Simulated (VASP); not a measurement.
# SrSi23C24 (a cell with a defect) in VASP: further runs

Runs on SrSi23C24 (a cell with a defect). Level: PBE. Tasks: electric field gradients.

Everything below comes from runs of VASP 6.6.1. Logs are shortened: lines on timing, memory, paths and dates and some standing lists are left out, and cuts for length are marked.

## (1) The cell of the first run

The cell holds a defect, 48 atoms: a = 6.152 Å, b = 9.228 Å, c = 10.096 Å, α = 90.00°, β = 90.00°, γ = 120.00°.

## (2) Electric field gradients, PBE, collinear spin

INCAR reads:

```
SYSTEM = SrSi23C24
  PREC = Accurate
  ENCUT = 520
  EDIFF = 1E-8
  ISMEAR = -1
  SIGMA = 0.01
  LREAL = Auto
  LASPH = .True.
  NELM = 150
  ALGO = Normal
  ISIF = 2
  LWAVE = .False.
  LCHARG = .False.
  ISPIN = 2
  MAGMOM = 1 0 0 0 0 0 0 0 0 0 0 0 0 0 0 0 0 0 0 0 0 0 0 0 0 0 0 0 0 0 0 0 0 0 0 0 0 0 0 0 0 0 0 0 0 0 0 0
  LORBIT = 11
  GGA = PE
  LEFG = .True.
  NELECT = 199.0
  NBANDS = 133
  KPAR = 4
```

KPOINTS reads:

```
regular mesh
0
Gamma
  4 3 2
  0 0 0
```

POSCAR reads:

```
SrSi23C24
1.0
    6.1520000000      0.0000000000      0.0000000000
   -4.6140000000      7.9916824260      0.0000000000
    0.0000000000      0.0000000000     10.0960000000
Sr Si C
1 23 24
Direct
    0.1666666666      0.2222222222      0.0000000000
    0.1666666666      0.2222222222      0.5000000000
    0.1666666666      0.5555555556      0.0000000000
    0.1666666666      0.5555555556      0.5000000000
    0.1666666666      0.8888888889      0.0000000000
    0.1666666666      0.8888888889      0.5000000000
    0.6666666666      0.2222222222      0.0000000000
    0.6666666666      0.2222222222      0.5000000000
    0.6666666666      0.5555555556      0.0000000000
    0.6666666666      0.5555555556      0.5000000000
    0.6666666666      0.8888888889      0.0000000000
    0.6666666666      0.8888888889      0.5000000000
    0.3333333334      0.1111111111      0.2500000000
    0.3333333334      0.1111111111      0.7500000000
    0.3333333334      0.4444444444      0.2500000000
    0.3333333334      0.4444444444      0.7500000000
    0.3333333334      0.7777777778      0.2500000000
    0.3333333334      0.7777777778      0.7500000000
    0.8333333334      0.1111111111      0.2500000000
    0.8333333334      0.1111111111      0.7500000000
    0.8333333334      0.4444444444      0.2500000000
    0.8333333334      0.4444444444      0.7500000000
    0.8333333334      0.7777777778      0.2500000000
    0.8333333334      0.7777777778      0.7500000000
    0.1666666666      0.2222222222      0.1925000000
    0.1666666666      0.2222222222      0.6925000000
    0.1666666666      0.5555555556      0.1925000000
    0.1666666666      0.5555555556      0.6925000000
    0.1666666666      0.8888888889      0.1925000000
    0.1666666666      0.8888888889      0.6925000000
    0.6666666666      0.2222222222      0.1925000000
    0.6666666666      0.2222222222      0.6925000000
    0.6666666666      0.5555555556      0.1925000000
    0.6666666666      0.5555555556      0.6925000000
    0.6666666666      0.8888888889      0.1925000000
    0.6666666666      0.8888888889      0.6925000000
    0.3333333334      0.1111111111      0.4425000000
    0.3333333334      0.1111111111      0.9425000000
    0.3333333334      0.4444444444      0.4425000000
    0.3333333334      0.4444444444      0.9425000000
    0.3333333334      0.7777777778      0.4425000000
    0.3333333334      0.7777777778      0.9425000000
    0.8333333334      0.1111111111      0.4425000000
    0.8333333334      0.1111111111      0.9425000000
    0.8333333334      0.4444444444      0.4425000000
    0.8333333334      0.4444444444      0.9425000000
    0.8333333334      0.7777777778      0.4425000000
    0.8333333334      0.7777777778      0.9425000000
```

Potentials or basis: VASP PAW PBE potentials, release 64 (Sr_sv, Si, C).

Launch:

```
cat potpaw_PBE.64/Sr_sv/POTCAR potpaw_PBE.64/Si/POTCAR potpaw_PBE.64/C/POTCAR > POTCAR
mpirun -np 4 vasp_std > vasp.out
```

OUTCAR:

```text
SYSTEM = SrSi23C24
   PREC = Accurate
   ENCUT = 520
   EDIFF = 1E-8
   ISMEAR = -1
   LREAL = Auto
   LASPH = .True.
   NELM = 150
   ISIF = 2
   ISPIN = 2
   LORBIT = 11
   GGA = PE
   NELECT = 199.0

 ion  position               nearest neighbor table
   1  0.167  0.222  0.000-  44 1.87  40 1.87  38 1.87  25 1.94   5 3.08  11 3.08   7 3.08   7 3.08
                             9 3.08   3 3.08  19 3.09  20 3.09  15 3.09  16 3.09  13 3.09  14 3.09
   2  0.167  0.222  0.500-  43 1.87  39 1.87  37 1.87  26 1.94   6 3.08  12 3.08   8 3.08   8 3.08
                            10 3.08   4 3.08  19 3.09  20 3.09  15 3.09  16 3.09  13 3.09  14 3.09
   3  0.167  0.556  0.000-  46 1.87  42 1.87  40 1.87  27 1.94   5 3.08  11 3.08   9 3.08   9 3.08
                             7 3.08   1 3.08  21 3.09  22 3.09  17 3.09  18 3.09  15 3.09  16 3.09
   4  0.167  0.556  0.500-  45 1.87  41 1.87  39 1.87  28 1.94   6 3.08  12 3.08  10 3.08  10 3.08
                             8 3.08   2 3.08  21 3.09  22 3.09  17 3.09  18 3.09  15 3.09  16 3.09
   5  0.167  0.889  0.000-  48 1.87  38 1.87  42 1.87  29 1.94   3 3.08   1 3.08   9 3.08   7 3.08
                            11 3.08  11 3.08  23 3.09  24 3.09  13 3.09  14 3.09  17 3.09  18 3.09
   6  0.167  0.889  0.500-  47 1.87  37 1.87  41 1.87  30 1.94   4 3.08   2 3.08  10 3.08   8 3.08
                            12 3.08  12 3.08  23 3.09  24 3.09  13 3.09  14 3.09  17 3.09  18 3.09
   7  0.667  0.222  0.000-  38 1.87  46 1.87  44 1.87  31 1.94  11 3.08   5 3.08   1 3.08   1 3.08
                             3 3.08   9 3.08  13 3.09  14 3.09  21 3.09  22 3.09  19 3.09  20 3.09
   8  0.667  0.222  0.500-  37 1.87  45 1.87  43 1.87  32 1.94  12 3.08   6 3.08   2 3.08   2 3.08
                             4 3.08  10 3.08  13 3.09  14 3.09  21 3.09  22 3.09  19 3.09  20 3.09
   9  0.667  0.556  0.000-  40 1.87  48 1.87  46 1.87  33 1.94  11 3.08   5 3.08   3 3.08   3 3.08
[... 17 lines left out ...]
  18  0.333  0.778  0.750-  36 1.87  28 1.87  30 1.87  42 1.94  14 3.08  20 3.08  24 3.08  24 3.08
                            22 3.08  16 3.08  11 3.09  12 3.09   3 3.09   4 3.09   5 3.09   6 3.09
  19  0.833  0.111  0.250-  25 1.87  35 1.87  31 1.87  43 1.94  21 3.08  23 3.08  15 3.08  17 3.08
                            13 3.08  13 3.08   1 3.09   2 3.09  11 3.09  12 3.09   7 3.09   8 3.09
  20  0.833  0.111  0.750-  26 1.87  36 1.87  32 1.87  44 1.94  22 3.08  24 3.08  16 3.08  18 3.08
                            14 3.08  14 3.08   1 3.09   2 3.09  11 3.09  12 3.09   7 3.09   8 3.09
  21  0.833  0.444  0.250-  27 1.87  31 1.87  33 1.87  45 1.94  19 3.08  13 3.08  15 3.08  15 3.08
                            17 3.08  23 3.08   3 3.09   4 3.09   7 3.09   8 3.09   9 3.09  10 3.09
  22  0.833  0.444  0.750-  28 1.87  32 1.87  34 1.87  46 1.94  20 3.08  14 3.08  16 3.08  16 3.08
                            18 3.08  24 3.08   3 3.09   4 3.09   7 3.09   8 3.09   9 3.09  10 3.09
  23  0.833  0.778  0.250-  29 1.87  33 1.87  35 1.87  47 1.94  19 3.08  13 3.08  17 3.08  17 3.08
                            15 3.08  21 3.08   5 3.09   6 3.09   9 3.09  10 3.09  11 3.09  12 3.09
  24  0.833  0.778  0.750-  30 1.87  34 1.87  36 1.87  48 1.94  20 3.08  14 3.08  18 3.08  18 3.08
                            16 3.08  22 3.08   5 3.09   6 3.09   9 3.09  10 3.09  11 3.09  12 3.09
  25  0.167  0.222  0.193-  19 1.87  15 1.87  13 1.87   1 1.94
  26  0.167  0.222  0.693-  20 1.87  16 1.87  14 1.87   2 1.94   1 3.10
  27  0.167  0.556  0.193-  21 1.87  17 1.87  15 1.87   3 1.94
  28  0.167  0.556  0.693-  22 1.87  18 1.87  16 1.87   4 1.94
  29  0.167  0.889  0.193-  23 1.87  13 1.87  17 1.87   5 1.94
  30  0.167  0.889  0.693-  24 1.87  14 1.87  18 1.87   6 1.94
  31  0.667  0.222  0.193-  13 1.87  21 1.87  19 1.87   7 1.94
  32  0.667  0.222  0.693-  14 1.87  22 1.87  20 1.87   8 1.94
[... 11 lines left out ...]
  44  0.833  0.111  0.943-   1 1.87  11 1.87   7 1.87  20 1.94
  45  0.833  0.444  0.443-   4 1.87   8 1.87  10 1.87  21 1.94
  46  0.833  0.444  0.943-   3 1.87   7 1.87   9 1.87  22 1.94   1 3.60   1 3.60
  47  0.833  0.778  0.443-   6 1.87  10 1.87  12 1.87  23 1.94
  48  0.833  0.778  0.943-   5 1.87   9 1.87  11 1.87  24 1.94   1 3.60

  LATTYP: Found a simple monoclinic cell.
 ALAT       =     6.1520000000
 B/A-ratio  =     1.6410923277
 C/A-ratio  =     1.3228756555
 COS(beta)  =    -0.1889822365

  Lattice vectors:

 A1 = (   6.1520000000,   0.0000000000,   0.0000000000)
 A2 = (   0.0000000000,   0.0000000000,  10.0960000000)
 A3 = (  -1.5380000000,  -7.9916824260,   0.0000000000)

Analysis of symmetry for initial positions (statically):
=====================================================================
 Subroutine PRICEL returns:
 Original cell was already a primitive cell.

 Routine SETGRP: Setting up the symmetry group for a
 simple monoclinic supercell.

 Subroutine GETGRP returns: Found  1 space group operations
 (whereof  1 operations were pure point group operations)
 out of a pool of  4 trial point group operations.

The static configuration has the point symmetry C_1 .

Analysis of symmetry for dynamics (positions and initial velocities):
=====================================================================
 Subroutine PRICEL returns:
[... 3453 lines left out ...]
    110      12.7373      0.00000
    111      12.8194      0.00000
 [bands above 111 left out]

------------------------ aborting loop because EDIFF is reached ----------------------------------------

  FORCE on cell =-STRESS in cart. coord.  units (eV):
  Direction    XX          YY          ZZ          XY          YZ          ZX
  --------------------------------------------------------------------------------------
  -------------------------------------------------------------------------------------
  Total       55.9094536     59.7111896     38.3062049      0.3947338     -0.1272106     -0.0027427
  in kB      180.4645671    192.7358129    123.6447907      1.2741219     -0.4106106     -0.0088528
  external PRESSURE =     165.6150569 kB  Pullay stress =       0.0000000 kB

 VOLUME and BASIS-vectors are now :
 -----------------------------------------------------------------------------
  energy-cutoff  :      520.00
  volume of cell :      496.37
      direct lattice vectors                 reciprocal lattice vectors
     6.152000000  0.000000000  0.000000000     0.162548765  0.093847573  0.000000000
    -4.614000000  7.991682426  0.000000000     0.000000000  0.125130097  0.000000000
     0.000000000  0.000000000 10.096000000     0.000000000  0.000000000  0.099049128

 POSITION                                       TOTAL-FORCE (eV/Angst)
 -----------------------------------------------------------------------------------
     -0.00000      1.77593      0.00000         0.122020     -0.881925      0.099860
     -0.00000      1.77593      5.04800         0.002863     -0.027517      0.252669
     -1.53800      4.43982      0.00000         0.777868     -0.069477      0.304484
     -1.53800      4.43982      5.04800         0.099222     -0.042587      0.802927
     -3.07600      7.10372      0.00000         0.249571      0.491171      0.473423
     -3.07600      7.10372      5.04800         0.046478      0.145251      0.785138
[... 40 lines left out ...]
      1.53800      6.21575      4.46748         0.001757      0.002722     -0.761815
      1.53800      6.21575      9.51548         0.278464      0.240436     -0.705939
 -----------------------------------------------------------------------------------
    total drift:                                0.001177      0.001463     -0.121612

  FREE ENERGIE OF THE ION-ELECTRON SYSTEM (eV)
  ---------------------------------------------------
  free  energy   TOTEN  =      -332.4022511593 eV

  energy  without entropy=     -332.4021517363  energy(sigma->0) =     -332.40220145

 Electric field gradients (V/A^2)
---------------------------------------------------------------------
 ion       V_xx      V_yy      V_zz      V_xy      V_xz      V_yz
---------------------------------------------------------------------
   1      84.756    64.347  -149.103    -2.488    -5.732    59.983
   2      -9.742    -9.636    19.378     0.015    -0.000     0.002
   3      -8.221   -11.426    19.647    -1.326     1.606     3.203
   4      -9.406    -7.070    16.476     0.549     0.289    -0.183
   5     -14.347    -4.100    18.447    -0.550     2.242    -0.988
   6      -7.285    -9.631    16.916    -0.489     0.060     0.465
[... 40 lines left out ...]
  47      -1.275    -1.305     2.580    -0.037     0.073    -0.014
  48      -1.517    -2.184     3.701    -0.529     0.111     0.225
---------------------------------------------------------------------

 Electric field gradients after diagonalization (V/A^2)
 (convention: |V_zz| > |V_xx| > |V_yy|)
----------------------------------------------------------------------
 ion       V_xx      V_yy      V_zz     asymmetry (V_yy - V_xx)/ V_zz
----------------------------------------------------------------------
   1      86.995    77.906  -164.901       0.055
   2      -9.744    -9.634    19.378       0.006
   3     -12.300    -7.750    20.049       0.227
   4      -9.532    -6.948    16.480       0.157
   5     -14.522    -4.123    18.645       0.558
   6      -9.737    -7.188    16.925       0.151
[... 40 lines left out ...]
  47      -1.330    -1.252     2.581       0.030
  48      -2.486    -1.225     3.712       0.340
----------------------------------------------------------------------

           NMR quadrupolar parameters

 Cq : quadrupolar parameter    Cq=e*Q*V_zz/h
 eta: asymmetry parameters     (V_yy - V_xx)/ V_zz
 Q  : nuclear electric quadrupole moment in mb (millibarn)
----------------------------------------------------------------------
 ion       Cq(MHz)       eta       Q (mb)
----------------------------------------------------------------------
   1      -0.399       0.055       1.000
   2       0.047       0.006       1.000
   3       0.048       0.227       1.000
   4       0.040       0.157       1.000
   5       0.045       0.558       1.000
   6       0.041       0.151       1.000
[... 40 lines left out ...]
  47       0.006       0.030       1.000
  48       0.009       0.340       1.000
----------------------------------------------------------------------

 total charge

# of ion       s       p       d       tot
------------------------------------------
    1        2.185   5.957   1.498   9.640
    2        0.712   0.968   0.000   1.680
    3        0.711   0.970   0.000   1.681
    4        0.711   0.973   0.000   1.684
    5        0.713   0.970   0.000   1.683
    6        0.711   0.973   0.000   1.684
[... 40 lines left out ...]
   47        0.839   1.718   0.000   2.557
   48        0.843   1.712   0.000   2.555
--------------------------------------------------
tot         38.907  69.390   1.498 109.795

 magnetization (x)

# of ion       s       p       d       tot
------------------------------------------
    1        0.008   0.092   0.188   0.289
    2       -0.000  -0.000   0.000  -0.000
    3        0.000   0.001   0.000   0.001
    4        0.000   0.000   0.000   0.001
    5       -0.000   0.002   0.000   0.001
    6        0.000   0.001   0.000   0.001
[... 40 lines left out ...]
   47        0.000   0.000   0.000   0.000
   48        0.001   0.004   0.000   0.004
--------------------------------------------------
tot          0.057   0.509   0.188   0.754
```

Wall time 15 min (4 MPI ranks of Intel Xeon 6975P-C (Granite Rapids), shared host); peak memory 1.6 GiB.

Results:

* Free energy: -332.4023 eV
* Largest force: 11.732 eV/Å
* Net moment: 1.00 μB per cell
* Site moments: Sr +0.29; Si -0.00, +0.00 (each value once); C +0.01, +0.00, +0.18, +0.06, +0.17 (each value once) μB
* Largest electric field gradient by atom: Sr -164.9; Si +19.4, +20.0, +16.5, +18.6, +16.9, +18.8, +16.6, +17.9, +17.0, +18.2, +17.3, +15.7, +19.5, +15.1, +18.1, +15.9, +19.0 (each value once); C -16.4, +2.8, +2.9, +3.0, +3.4, +2.3, +3.1, -1.4, +10.6, -7.9, +2.4, +4.4, +8.5, +2.6, +3.5, +3.7 (each value once) V/Å²
* Valence electrons inside the program's atomic spheres: Sr 9.64; Si 1.68, 1.67, 1.69 (each value once); C 2.61, 2.56, 2.58, 2.60, 2.55, 2.59 (each value once)

Forces on the atoms (eV/Å):
```
Sr   0.122 -0.882  0.100
Si   0.003 -0.028  0.253
Si   0.778 -0.069  0.304
Si   0.099 -0.043  0.803
Si   0.250  0.491  0.473
Si   0.046  0.145  0.785
Si  -0.003 -0.670  0.351
Si  -0.003 -0.166  0.802
Si  -0.812 -0.150  0.344
Si  -0.096 -0.047  0.809
Si  -0.259  0.361  0.483
Si  -0.047  0.138  0.795
Si  -0.804  0.539  0.556
Si   0.335 -0.089  1.303
Si  -0.019 -0.985  0.552
Si  -0.004  0.370  1.625
Si  -0.030 -0.056  0.601
Si   0.044  0.006  1.120
Si   0.806  0.555  0.573
Si  -0.342 -0.092  1.326
Si   0.017 -0.077  0.650
Si   0.003 -0.022  0.902
Si   0.031  0.014  0.635
Si  -0.047 -0.080  0.984
C   -0.013  0.120  9.182
C    0.003 -0.052 -0.874
C   -0.129  0.148 -0.587
C   -0.122 -0.013 -0.957
C    0.062 -0.138 -0.606
C   -0.069 -0.080 -0.898
C   -0.001  0.046 -0.574
C    0.002  0.193 -0.966
C    0.133  0.184 -0.605
C    0.127 -0.012 -0.944
C   -0.061 -0.182 -0.613
C    0.073 -0.080 -0.895
C    0.287 -0.207 -0.430
C    9.171 -5.115 -4.040
C    0.002  0.398 -0.415
C    0.041 11.016 -4.034
C   -0.006 -0.010 -0.731
C   -0.312 -0.291 -0.623
C   -0.290 -0.210 -0.431
C   -9.227 -5.238 -4.064
C   -0.007  0.032 -0.823
C   -0.015  0.086 -0.735
C    0.002  0.003 -0.762
C    0.278  0.240 -0.706
```

Electric field gradients, principal values (V/Å²):
| atom | least | middle | greatest (by size) |
| --- | --- | --- | --- |
| 1 Sr | 77.906 | 86.995 | -164.901 |
| 2 Si | -9.634 | -9.744 | 19.378 |
| 3 Si | -7.750 | -12.300 | 20.049 |
| 4 Si | -6.948 | -9.532 | 16.480 |
| 5 Si | -4.123 | -14.522 | 18.645 |
| 6 Si | -7.188 | -9.737 | 16.925 |
| 7 Si | -3.545 | -12.970 | 16.514 |
| 8 Si | -8.100 | -8.450 | 16.549 |
| 9 Si | -7.605 | -11.243 | 18.848 |
| 10 Si | -7.021 | -9.607 | 16.628 |
| 11 Si | -6.475 | -11.448 | 17.924 |
| 12 Si | -7.142 | -9.815 | 16.956 |
| 13 Si | -5.531 | -11.385 | 16.916 |
| 14 Si | -7.997 | -10.241 | 18.238 |
| 15 Si | -4.623 | -12.636 | 17.260 |
| 16 Si | -6.070 | -9.600 | 15.670 |
| 17 Si | -9.344 | -10.143 | 19.488 |
| 18 Si | -6.941 | -8.125 | 15.066 |
| 19 Si | -5.381 | -11.575 | 16.956 |
| 20 Si | -7.840 | -10.236 | 18.077 |
| 21 Si | -8.961 | -9.594 | 18.555 |
| 22 Si | -7.758 | -8.181 | 15.939 |
| 23 Si | -9.080 | -9.933 | 19.013 |
| 24 Si | -7.333 | -8.411 | 15.744 |
| 25 C | 8.076 | 8.306 | -16.382 |
| 26 C | -1.232 | -1.543 | 2.776 |
| 27 C | -0.941 | -1.984 | 2.925 |
| 28 C | -0.995 | -1.860 | 2.854 |
| 29 C | -0.743 | -2.286 | 3.029 |
| 30 C | -1.177 | -1.596 | 2.773 |
| 31 C | -0.989 | -2.403 | 3.391 |
| 32 C | -0.600 | -1.742 | 2.341 |
| 33 C | -0.989 | -2.082 | 3.071 |
| 34 C | -1.026 | -1.875 | 2.901 |
| 35 C | -0.815 | -2.197 | 3.013 |
| 36 C | -1.156 | -1.653 | 2.809 |
| 37 C | 0.059 | 1.339 | -1.398 |
| 38 C | -2.660 | -7.974 | 10.634 |
| 39 C | 0.050 | 1.349 | -1.399 |
| 40 C | 1.783 | 6.125 | -7.908 |
| 41 C | -1.035 | -1.399 | 2.434 |
| 42 C | -0.107 | -4.253 | 4.360 |
| 43 C | 0.060 | 1.355 | -1.415 |
| 44 C | -1.729 | -6.738 | 8.468 |
| 45 C | -1.176 | -1.467 | 2.643 |
| 46 C | -1.220 | -2.321 | 3.541 |
| 47 C | -1.252 | -1.330 | 2.581 |
| 48 C | -1.225 | -2.486 | 3.712 |

Caveat: the cell carries a net charge on a neutralising background, which shifts energy and pressure; the cell is charged against a uniform background, so pressure and absolute levels hang on convention; without QUAD_EFG the Cq values of the log hold for a quadrupole moment of 1 mb, not for the nuclei.

(Continued in part 2 of 2.)
